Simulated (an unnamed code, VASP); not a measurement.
**Two plane-wave programs on Bi4Te**

```
CELL_PARAMETERS angstrom
5.57550 0.00000 0.00000
0.00000 5.57550 0.00000
0.00000 0.00000 5.57550
ATOMIC_POSITIONS crystal
Bi 0.25000 0.25000 0.25000
Bi 0.75000 0.75000 0.25000
Bi 0.25000 0.75000 0.75000
Bi 0.75000 0.25000 0.75000
Te 0.00000 0.00000 0.00000
```

Change from the starting cell: species swapped into the SnI4 type (P-43m, No. 215).

Alike in both runs: task relaxation of cell and atoms; functional PBE; k mesh 4 × 4 × 4; occupations gaussian, width 0.1 eV; no spin polarisation.

```csv
,VASP,unnamed code
version,VASP 6.6.1,unnamed code
potentials or method,"VASP PAW PBE potentials, release 64 (Bi_d, Te)","scalar-relativistic, plane waves, PAW"
plane-wave cutoff (eV),600,420
valence electrons in the cell,66,76
```

VASP gave:

- gap on the k mesh at the Fermi level, each at its own relaxed structure (eV): none
- relaxed volume (Å³/atom): 40.47
- relaxed length of the cell vector where the two differ most in proportion (Å): 5.871

Which values does the unnamed code return?

gap on the k mesh at the Fermi level, each at its own relaxed structure (eV): none; relaxed volume (Å³/atom): 40.76; relaxed length of the cell vector where the two differ most in proportion (Å): 5.885.

A gap of «none» marks a metal or a gap that the smearing closes. VASP's potentials hold 66 valence electrons a cell and the unnamed code's 76, so a difference there can come from the potentials and not from the codes.

Spin-orbit coupling is off throughout. Noted on VASP's run: the volume moved by over 15 %.

Time and hardware:

- unnamed code: 66 s of wall time on 1 thread of an Arm Neoverse V1, started by `dft run input.yaml --threads 1 --pin off --max-ram 2560MiB --backend cpu --events-out ev --progress --plain --runs-dir out`.

Each run was timed once on a host shared with other jobs, which can slow it. The unnamed code's time covers its whole relaxation, of 8 steps. The unnamed code was a development build. These times show the scale of the cost.
